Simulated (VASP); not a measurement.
PbO2, 3 atoms in the cell. It takes space group Fm-3m (No. 225, cubic). The conventional cell has a = 5.140 Å, b = 5.140 Å, c = 5.140 Å, α = 90.00°, β = 90.00°, γ = 90.00°. Within 2.9 Å of Pb (site symmetry m-3m) lie 8 O at 2.23 Å. Within 2.9 Å of O (site symmetry -43m) lie 4 Pb at 2.23 Å and 6 O at 2.57 Å. 

```yaml
Program: VASP 6.6.1
Task: vibrations by perturbation theory
Functional: LDA
Potentials_or_basis: VASP PAW LDA potentials, release 64 (Pb_d, O)
Cutoff: 600 eV
k_mesh: 6 × 6 × 6
Occupations: fermi-dirac, width 0.05 eV
Spin: no spin polarisation
Dipole_correction: no
Further_INCAR_settings: ALGO = Normal; EDIFF = 1e-08; IBRION = 8; NSW = 1
```

Potentials or basis: VASP PAW LDA potentials, release 64 (Pb_d, O).

Run with:

```console
$ cat potpaw_LDA.64/Pb_d/POTCAR potpaw_LDA.64/O/POTCAR > POTCAR
$ mpirun -np 1 vasp_std > vasp.out
```

Hardware: 1 thread of Intel Xeon 8481C, with other jobs on the host.

Question: How long does it take, and how much memory?

Answer: Wall time 110 s on 1 thread of Intel Xeon 8481C (shared host), peak memory 0.22 GiB. Counts: scf iterations 47, k points 16.
